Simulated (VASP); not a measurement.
Input of a VASP 6.6.1 run:

The input INCAR:

```
PREC = Accurate ; ENCUT = 500
EDIFF = 1E-6 ; ISMEAR = 1
SIGMA = 0.1 ; LREAL = F
LASPH = T ; NELM = 120
ALGO = Normal ; ISIF = 2
LWAVE = F ; LCHARG = T
GGA = PS ; LELF = T
LVHAR = T ; NBANDS = 20
GGA_COMPAT = F
```

The input KPOINTS:

```
Automatic mesh
0
Gamma
  10 10 5
```

The input POSCAR:

```
MoS2
1.0
    3.1948621144      0.0000000000      0.0000000000
   -1.5974305622      2.7668310797      0.0000000000
    0.0000000000      0.0000000000      6.2487062868
Mo S
1 2
Direct
    0.0000000000      0.0000000000      0.5000000000
    0.3333333333      0.6666666667      0.2553190000
    0.6666666667      0.3333333333      0.7446810000
```

Potentials or basis: VASP PAW PBE potentials, release 64 (Mo_sv, S).

The run is started by

```console
$ cat potpaw_PBE.64/Mo_sv/POTCAR potpaw_PBE.64/S/POTCAR > POTCAR
$ mpirun -np 1 vasp_std > vasp.out
```

(1) Estimate the pressure.

(2) Predict the band gap on the k mesh.

(3) What does it give for the largest force?

Results:

(1) 0.7 GPa.

(2) zero (bands 13 and 14 overlap by 0.76 eV).

(3) 0.526 eV/Å.

Caveat: the PAW data sets were made with another functional, which shifts forces and pressure a little; this functional lacks dispersion, which binds layers or chains, so the pressure and a relaxed spacing across them are unreliable.

The PBEsol single point behind this (3 atoms in its input) took 30 s of wall time on one MPI rank of Intel Xeon 8481C. The host was shared with other jobs.
